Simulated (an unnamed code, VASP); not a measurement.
## WSe2 in VASP and in the unnamed code

```
W Se
1.0
     3.32066    0.00000    0.00000
    -1.66033    2.87577    0.00000
     0.00000    0.00000   15.25193
W Se
2 4
Direct
  0.33333 0.66667 0.25000
  0.66667 0.33333 0.75000
  0.33333 0.66667 0.63998
  0.66667 0.33333 0.13998
  0.33333 0.66667 0.86002
  0.66667 0.33333 0.36002
```

Alike in both runs: task relaxation of cell and atoms; functional PBE; k mesh 12 × 12 × 2; occupations gaussian, width 0.02 eV; no spin polarisation.

|  | VASP | unnamed code |
| --- | --- | --- |
| version | VASP 6.6.1 | unnamed code |
| potentials or method | VASP PAW PBE potentials, release 64 (W_sv, Se) | scalar-relativistic, plane waves, PAW |
| plane-wave cutoff (eV) | 600 | 420 |
| valence electrons in the cell | 52 | 92 |

VASP gave:

```
gap on the k mesh at the Fermi level, each at its own relaxed structure (eV)  : 1.47
relaxed volume (Å³/atom)                                                      : 24.32
relaxed length of the cell vector where the two differ most in proportion (Å) : 15.264
```

Which values does the unnamed code return?

gap on the k mesh at the Fermi level, each at its own relaxed structure (eV): 1.48; relaxed volume (Å³/atom): 24.27; relaxed length of the cell vector where the two differ most in proportion (Å): 15.252.

VASP's potentials hold 52 valence electrons a cell and the unnamed code's 92, so a difference there can come from the potentials and not from the codes.

Neither program's run includes spin-orbit coupling.

Run times:

|  | VASP | unnamed code |
| --- | --- | --- |
| wall time | not given | 26 s |
| run on | 1 core | 1 thread |
| processor | AMD EPYC 9R45 (Zen 5) | AMD EPYC 7R43 (Zen 3) |
| launch command | `mpirun -np 1 vasp_std > vasp.out` | `dft run input.yaml --threads 1 --pin off --max-ram 2560MiB --backend cpu --events-out ev --progress --plain --runs-dir out` |

Each time is that of a single run on a host shared with other jobs, which can slow it. The unnamed code's time covers its whole relaxation, of 2 steps. The unnamed code was a development build.
